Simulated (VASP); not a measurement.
Here is a VASP 6.6.1 calculation.

INCAR

```
PREC = Accurate
ENCUT = 520
EDIFF = 1E-6
ISMEAR = 0
SIGMA = 0.1
LREAL = False
LASPH = True
NELM = 100
ALGO = Normal
ISIF = 2
LWAVE = False
LCHARG = True
GGA = PS
LELF = True
LVHAR = True
NBANDS = 14
```

File KPOINTS:

```
regular mesh
0
Gamma
  18 18 18
```

File POSCAR:

```
TiH2
1.0
   -1.5431616246      1.5431616246      1.9288754020
    1.5431616246     -1.5431616246      1.9288754020
    1.5431616246      1.5431616246     -1.9288754020
Ti H
1 2
Direct
    0.0000000000      0.0000000000      0.0000000000
    0.7500000000      0.2500000000      0.5000000000
    0.2500000000      0.7500000000      0.5000000000
```

Potentials or basis: VASP PAW PBE potentials, release 64 (Ti_sv, H).

The run is started by

```console
$ cat potpaw_PBE.64/Ti_sv/POTCAR potpaw_PBE.64/H/POTCAR > POTCAR
$ mpirun -np 1 vasp_std > vasp.out
```

Estimate the band gap on the k mesh.

zero (bands 7 and 8 overlap by 0.82 eV).

What does it give for the pressure?

24.2 GPa.

Caveat: the cell stands under pressure; the PAW data sets were made with another functional, which shifts forces and pressure a little.

Time and hardware: the PBEsol single point behind this (3 atoms in its input) needed 49 s (wall time) on one MPI rank of Intel Xeon Platinum 8559C (Emerald Rapids). The host was shared with other jobs.
